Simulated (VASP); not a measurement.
# SnO2 (P1) in VASP: further runs

The runs below take SnO2 through single point, with PBE.

All numbers are computed with VASP 6.6.1; they aren't measurements. Logs are shortened: lines on timing, memory, paths and dates and some standing lists are left out, and cuts for length are marked.

**1. The cell of the first run**

The typed cell holds 24 atoms: a = 6.849 Å, b = 6.849 Å, c = 6.520 Å, α = 90.00°, β = 90.00°, γ = 90.00°.

**2. Single point, PBE**

Input file INCAR:

```
PREC = Accurate
ENCUT = 520
EDIFF = 1E-7
ISMEAR = -1
SIGMA = 0.3
LREAL = Auto
LASPH = True
NELM = 100
ALGO = Normal
ISIF = 2
LWAVE = False
LCHARG = True
GGA = PE
LELF = True
LVHAR = True
NBANDS = 122
```

Input file KPOINTS:

```
regular mesh
0
Gamma
  2 2 2
```

Input file POSCAR:

```
SnO2
1.0
   -4.8429440000     -4.8429440000      0.0000000000
    4.8429440000     -4.8429440000      0.0000000000
    0.0000000000      0.0000000000      6.5201820000
Sn O
8 16
Direct
   -0.0140203975      0.5090085700      0.2052550067
    0.4984364882      0.5108875923     -0.0583419297
    0.0093744631      0.4904661297      0.7174646352
    0.5363679613      0.5521021924      0.4816276601
    0.4768793527      0.0250880456      0.2167577531
    0.0000206486      0.0205866514     -0.0271004705
    0.5025558834      0.0313755435      0.7376481209
    0.0345347788     -0.0267709063      0.4815203011
   -0.0223830794      0.2062175404      0.2358983231
    0.0128227789      0.8019708673      0.2088131896
    0.1729113531      0.4425200870     -0.0374069313
    0.8031375130      0.5057151187     -0.0681882806
   -0.0638248140      0.1660560188      0.6863151979
   -0.0180675226      0.8098586314      0.7059158778
    0.2211980977      0.4492825025      0.4743425874
    0.8041492943      0.4454418635      0.4763057228
    0.4851800888      0.6973031280      0.1968656703
    0.5402808705      0.3202494185      0.1591366621
    0.6598465727     -0.0232296719     -0.0313948292
    0.2920434347      0.0577025049     -0.0380664221
    0.4562101069      0.7228041456      0.7441816808
    0.5378959575      0.3361591627      0.6987228271
    0.6656591528     -0.0262753400      0.4662906649
    0.3097186340      0.0411010328      0.4629011890
```

Potentials or basis: VASP PAW PBE potentials, release 64 (Sn_d, O).

The run is started by

```bash
$ cat potpaw_PBE.64/Sn_d/POTCAR potpaw_PBE.64/O/POTCAR > POTCAR
$ mpirun -np 1 vasp_std > vasp.out
```

OUTCAR:

```text
PREC = Accurate
   ENCUT = 520
   EDIFF = 1E-7
   ISMEAR = -1
   LREAL = Auto
   LASPH = True
   NELM = 100
   ISIF = 2
   GGA = PE

 ion  position               nearest neighbor table
   1  0.986  0.509  0.205-  10 2.02   9 2.08  11 2.09  12 2.18  16 2.21  15 2.42   3 3.19   3 3.35
                             4 3.58   8 3.67   6 3.67   2 3.76
   2  0.498  0.511  0.942-  18 1.95  21 1.96  22 2.00  12 2.09  17 2.10  11 2.28   4 3.02   4 3.54
                             7 3.54   3 3.66   1 3.76
   3  0.009  0.490  0.717-  11 1.98  12 1.99  16 2.13  15 2.17  14 2.20  13 2.29   1 3.19   1 3.35
                             4 3.61   6 3.62   8 3.65   2 3.66
   4  0.536  0.552  0.482-  16 1.97  22 2.05  17 2.14  21 2.14  15 2.27  18 2.64   2 3.02   2 3.54
                             1 3.58   3 3.61   7 3.69   5 3.69
   5  0.477  0.025  0.217-  24 1.97  19 2.07  20 2.10  18 2.10  23 2.11  17 2.25   7 3.13   7 3.40
                             8 3.50   6 3.63   4 3.69
   6  0.000  0.021  0.973-  20 2.02   9 2.14  10 2.15  13 2.16  14 2.26  19 2.35   8 3.23   8 3.34
                             3 3.62   5 3.63   1 3.67   7 3.74
   7  0.503  0.031  0.738-  19 1.89  20 2.06  22 2.12  23 2.13  21 2.14  24 2.23   5 3.13   5 3.40
                             2 3.54   8 3.64   4 3.69   6 3.74
   8  0.035  0.973  0.482-  14 1.88  24 1.94  13 2.00  10 2.14   9 2.29  23 2.53   6 3.23   6 3.34
                             5 3.50   7 3.64   3 3.65   1 3.67
   9  0.978  0.206  0.236-   1 2.08   6 2.14   8 2.29
  10  0.013  0.802  0.209-   1 2.02   8 2.14   6 2.15
  11  0.173  0.443  0.963-   3 1.98   1 2.09   2 2.28
  12  0.803  0.506  0.932-   3 1.99   2 2.09   1 2.18
  13  0.936  0.166  0.686-   8 2.00   6 2.16   3 2.29
  14  0.982  0.810  0.706-   8 1.88   3 2.20   6 2.26
[... 8 lines left out ...]
  23  0.666  0.974  0.466-   5 2.11   7 2.13   8 2.53
  24  0.310  0.041  0.463-   8 1.94   5 1.97   7 2.23

  LATTYP: Found a simple tetragonal cell.
 ALAT       =     6.8489570866
 C/A-ratio  =     0.9519963284

  Lattice vectors:

 A1 = (  -4.8429440000,  -4.8429440000,   0.0000000000)
 A2 = (   4.8429440000,  -4.8429440000,   0.0000000000)
 A3 = (   0.0000000000,   0.0000000000,   6.5201820000)

Analysis of symmetry for initial positions (statically):
=====================================================================
 Subroutine PRICEL returns:
 Original cell was already a primitive cell.

 Routine SETGRP: Setting up the symmetry group for a
 simple tetragonal supercell.

 Subroutine GETGRP returns: Found  1 space group operations
 (whereof  1 operations were pure point group operations)
 out of a pool of 16 trial point group operations.

The static configuration has the point symmetry C_1 .

Analysis of symmetry for dynamics (positions and initial velocities):
=====================================================================
 Subroutine PRICEL returns:
 Original cell was already a primitive cell.

 Routine SETGRP: Setting up the symmetry group for a
 simple tetragonal supercell.

 Subroutine GETGRP returns: Found  1 space group operations
 (whereof  1 operations were pure point group operations)
 out of a pool of 16 trial point group operations.

The dynamic configuration has the point symmetry C_1 .

 Subroutine INISYM returns: Found  1 space group operations
 (whereof  1 operations are pure point group operations),
 and found     1 'primitive' translations

----------------------------------------------------------------------------------------

                                     Primitive cell

  volume of cell :     305.8501

  direct lattice vectors                    reciprocal lattice vectors
    -4.842944000 -4.842944000  0.000000000    -0.103242986 -0.103242986  0.000000000
     4.842944000 -4.842944000  0.000000000     0.103242986 -0.103242986  0.000000000
     0.000000000  0.000000000  6.520182000     0.000000000  0.000000000  0.153369952

  length of vectors
     6.848957087  6.848957087  6.520182000     0.146007631  0.146007631  0.153369952

  position of ions in fractional coordinates (direct lattice)
     0.985979603  0.509008570  0.205255007
     0.498436488  0.510887592  0.941658070
     0.009374463  0.490466130  0.717464635
     0.536367961  0.552102192  0.481627660
     0.476879353  0.025088046  0.216757753
     0.000020649  0.020586651  0.972899529
[... 16 lines left out ...]
     0.665659153  0.973724660  0.466290665
     0.309718634  0.041101033  0.462901189

  ion indices of the primitive-cell ions
   primitive index   ion index
                 1           1
                 2           2
                 3           3
                 4           4
                 5           5
                 6           6
[... 16 lines left out ...]
                23          23
                24          24

----------------------------------------------------------------------------------------

 KPOINTS: regular mesh

Automatic generation of k-mesh.
 Grid dimensions read from file:
 generate k-points for:    2    2    2

 Generating k-lattice:

  Cartesian coordinates                     Fractional coordinates (reciprocal lattice)
    -0.051621493 -0.051621493  0.000000000     0.500000000  0.000000000  0.000000000
     0.051621493 -0.051621493  0.000000000     0.000000000  0.500000000  0.000000000
     0.000000000  0.000000000  0.076684976     0.000000000  0.000000000  0.500000000

  Length of vectors
     0.073003816  0.073003816  0.076684976

  Shift w.r.t. Gamma in fractional coordinates (k-lattice)
     0.000000000  0.000000000  0.000000000

 Subroutine IBZKPT returns following result:
 ===========================================

 Found      8 irreducible k-points:

 Following reciprocal coordinates:
            Coordinates               Weight
  0.000000  0.000000  0.000000      1.000000
  0.500000  0.000000  0.000000      1.000000
  0.000000  0.500000  0.000000      1.000000
  0.500000  0.500000  0.000000      1.000000
  0.000000  0.000000  0.500000      1.000000
  0.500000  0.000000  0.500000      1.000000
  0.000000  0.500000  0.500000      1.000000
  0.500000  0.500000  0.500000      1.000000
   k-points           NKPTS =      8   k-points in BZ     NKDIM =      8   number of bands    NBANDS=    122
   number of dos      NEDOS =    301   number of ions     NIONS =     24
   total plane-waves  NPLWV = 139968
   dimension x,y,z NGX =    54 NGY =   54 NGZ =   48
   dimension x,y,z NGXF=   108 NGYF=  108 NGZF=   96
   ions per type =               8  16
   NGX,Y,Z   is equivalent  to a cutoff of  13.11, 13.11, 12.24 a.u.
   NGXF,Y,Z  is equivalent  to a cutoff of  26.22, 26.22, 24.48 a.u.
 SYSTEM =  unknown system
   PREC   = accura    normal or accurate (medium, high low for compatibility)
   ISTART =      0    job   : 0-new  1-cont  2-samecut
   ICHARG =      2    charge: 1-file 2-atom 10-const
   ISPIN  =      1    spin polarized calculation?
   LNONCOLLINEAR =      F non collinear calculations
   LSORBIT =      F    spin-orbit coupling
   LASPH  =      T    aspherical Exc in radial PAW
   ENCUT  =  520.0 eV  38.22 Ry    6.18 a.u.  12.73 12.73 12.12*2*pi/ulx,y,z
   NELM   =    100;   NELMIN=  2; NELMDL= -5     # of ELM steps
   EDIFF  = 0.1E-06   stopping-criterion for ELM
   LREAL  =      T    real-space projection
   EDIFFG = 0.1E-05   stopping-criterion for IOM
   NSW    =      0    number of steps for IOM
   IBRION =     -1    ionic relax: 0-MD 1-quasi-New 2-CG
   NFREE  =      0    steps in history (QN), initial steepest desc. (CG)
   ISIF   =      2    stress and relaxation
   ISYM   =      2    0-nonsym 1-usesym 2-fastsym
   POTIM  = 0.5000    time-step for ionic-motion
   TEBEG  =    0.0;   TEEND  =   0.0 temperature during run
   PSTRESS=    0.0 pullay stress
   NELECT =     208.0000    total number of electrons
   NUPDOWN=      -1.0000    fix difference up-down
   EMIN   =  10.00;   EMAX   =-10.00  energy-range for DOS
   EFERMI =   0.00;   METHOD = LEGACY
   ISMEAR =    -1;   SIGMA  =   0.30  broadening in eV -4-tet -1-fermi 0-gaus
   EFERMI_NEDOS =   21; number of points for ismear=-14 and -15
   IALGO  =     38    algorithm
   IMIX   =      4    mixing-type and parameters
     AMIX     =   0.40;   BMIX     =  1.00
     AMIX_MAG =   1.60;   BMIX_MAG =  1.00
  volume/ion in A,a.u.               =      12.74        86.00
  Fermi-wavevector in a.u.,A,eV,Ry     =   1.439659  2.720562 28.199694  2.072619
  Thomas-Fermi vector in A             =   2.558490
   LORBIT       =      0    0 simple, 1 ext, 2 COOP (PROOUT), +10 PAW based schemes
   GGA     = PE    functional components
   LHFCALC =     F    Hartree Fock is set to
   AEXX    =    0.0000 exact exchange contribution
   IVDW    =     0    specifies the selected vdW correction
   LEPSILON=     F    determine dielectric tensor
   LRPA    =     F    only Hartree local field effects (RPA)
 non-spin polarized calculation
  energy-cutoff  :      520.00
  volume of cell :      305.85
 maximum number of plane-waves:      8262
 NGX is ok and might be reduce to    54

 number of electron     208.0000009 magnetization

 Free energy of the ion-electron system (eV)
  ---------------------------------------------------
  ext. energy  EPLUGINS =         0.00000000
  ---------------------------------------------------
  free energy    TOTEN  =      -142.92270413 eV

  energy without entropy =     -142.50364348  energy(sigma->0) =     -142.71317381

 E-fermi :   6.4740     XC(G=0): -10.9395

 val. band max:        6.0298169179   @ k =   0.0000   0.0000   0.0000
 cond. band min:       7.5675054805   @ k =   0.5000   0.0000   0.0000
 fundamental gap:      1.5376885626
 Fermi energy:         6.4740283140

 k-point     1 :       0.0000    0.0000    0.0000
  band No.  band energies     occupation
      1     -15.7975      2.00000
      2     -15.6527      2.00000
      3     -15.6094      2.00000
      4     -15.5367      2.00000
      5     -15.4552      2.00000
      6     -15.4286      2.00000
[... 108 lines left out ...]
    115      12.0533      0.00000
    116      12.2004      0.00000
[... 831 lines left out ...]
    115      12.5435      0.00000
    116      12.7414      0.00000
 [bands above 116 left out]

------------------------ aborting loop because EDIFF is reached ----------------------------------------

  FORCE on cell =-STRESS in cart. coord.  units (eV):
  Direction    XX          YY          ZZ          XY          YZ          ZX
  --------------------------------------------------------------------------------------
  -------------------------------------------------------------------------------------
  Total        8.2013960      5.3133898      9.6908768      3.5386269      3.4266133     -1.8079008
  in kB       42.9625206     27.8338737     50.7650766     18.5368847     17.9501081     -9.4705798
  external PRESSURE =      40.5204903 kB  Pullay stress =       0.0000000 kB

 VOLUME and BASIS-vectors are now :
 -----------------------------------------------------------------------------
  energy-cutoff  :      520.00
  volume of cell :      305.85
      direct lattice vectors                 reciprocal lattice vectors
    -4.842944000 -4.842944000  0.000000000    -0.103242986 -0.103242986  0.000000000
     4.842944000 -4.842944000  0.000000000     0.103242986 -0.103242986  0.000000000
     0.000000000  0.000000000  6.520182000     0.000000000  0.000000000  0.153369952

 POSITION                                       TOTAL-FORCE (eV/Angst)
 -----------------------------------------------------------------------------------
     -2.30994     -7.24014      1.33830        -1.845225      1.460927      0.674953
      0.06030     -4.88810      6.13978         0.206141      0.682410      2.676736
      2.32990     -2.42070      4.67800        -0.670896      0.325860     -2.531234
      0.07620     -5.27140      3.14030         2.142078      2.030953     -2.396264
     -2.18800     -2.43100      1.41330        -1.658814     -1.766536     -0.214943
      0.09960     -0.09980      6.34348         2.125154      1.226042     -0.416027
[... 16 lines left out ...]
      1.49194     -7.93944      3.04030        -0.689528     -0.040604     -0.042611
     -1.30090     -1.69900      3.01820         0.068002      0.371475      1.295558
 -----------------------------------------------------------------------------------
    total drift:                               -0.003226      0.006058     -0.008039

  FREE ENERGIE OF THE ION-ELECTRON SYSTEM (eV)
  ---------------------------------------------------
  free  energy   TOTEN  =      -142.9227041329 eV

  energy  without entropy=     -142.5036434813  energy(sigma->0) =     -142.71317381
```

Run time: 9.1 min. Hardware: 1 thread of Intel Xeon Platinum 8488C (Sapphire Rapids), shared host; peak memory 0.45 GiB.

What came out:

```
Free energy            : -142.9227 eV
Pressure               : 4.1 GPa
Largest force          : 5.257 eV/Å
Band gap on the k mesh : 0.46 eV (least direct gap 0.59 eV)
```

Forces in eV/Å, atoms in the order of the input:
```
Sn  -1.845  1.461  0.675
Sn   0.206  0.682  2.677
Sn  -0.671  0.326 -2.531
Sn   2.142  2.031 -2.396
Sn  -1.659 -1.767 -0.215
Sn   2.125  1.226 -0.416
Sn   0.379 -0.438 -4.187
Sn   3.864  0.127 -3.562
O   -1.671  1.317 -1.082
O    0.517 -0.711  0.248
O   -0.491 -1.767  0.428
O    0.380 -0.640  1.751
O    0.305 -1.831  2.497
O   -2.633  2.035  2.711
O    1.947 -0.503 -0.204
O    0.406 -2.722 -1.371
O    0.638 -0.386  1.235
O   -0.683  1.128  2.379
O   -2.447 -2.321  1.977
O   -0.191  0.760 -0.045
O    0.307 -0.091 -2.092
O   -0.304  1.751  0.269
O   -0.690 -0.041 -0.043
O    0.068  0.371  1.296
```

Caveat: the k points lie up to 0.48 Å⁻¹ apart; the smearing spreads over this small gap; the atoms stand as in a frame of molecular dynamics; so wide a smearing shifts energies and pressures; semilocal functionals underestimate gaps, and a narrow one can read as zero; spin-orbit coupling is left out, which moves the levels of the heavy elements; forces of over 1 eV/Å act on the atoms, so gaps and moduli don't describe the material at rest. A k mesh can miss the band edges.

[end of part 1 of 2]

The gap in the log of VASP goes by the Fermi energy; the results here count the filled bands.